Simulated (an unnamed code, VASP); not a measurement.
**TaN: VASP beside the unnamed code**

```
Ta N
1.0
     2.93800    0.00000    0.00000
    -1.46900    2.54438    0.00000
     0.00000    0.00000    2.88300
Ta N
1 1
Direct
  0.00000 0.00000 0.50000
  0.66667 0.33333 0.00000
```

Alike in both runs: task single point; functional revPBE; k mesh 10 × 10 × 9; non-collinear spin, spin-orbit coupling.

```csv
,VASP,unnamed code
version,VASP 6.6.1,unnamed code
potentials or method,"VASP PAW PBE potentials, release 64 (Ta_pv, N)",unnamed-code PAW
plane-wave cutoff (eV),520,420
occupations,"methfessel-paxton of order 1, width 0.1 eV","cold, width 0.1 eV"
valence electrons in the cell,16,18
```

The unnamed code gave:

```
pressure (GPa)                                                : 7.7
traceless stress, the component that is largest in VASP (GPa) : 0.94
```

Q: What did VASP give for the same quantities?

A: Pressure (GPa): 9.2; traceless stress, the component that is largest in VASP (GPa): 1.07.

VASP's potentials were made for PBE, not for revPBE. VASP's potentials hold 16 valence electrons a cell and the unnamed code's 18, so a difference there can come from the potentials and not from the codes.

Run times:

- unnamed code: 4.5 s of wall time on 1 thread of an Intel Xeon Platinum 8581C (Emerald Rapids), started by `dft run input.yaml --threads 1 --pin off --max-ram 2560MiB --backend cpu --events-out ev --progress --plain --runs-dir out`.

Each time is that of a single run on a shared host, so it is rough. A time includes anything else that the run computed. The unnamed code was a development build. These times show the scale of the cost.
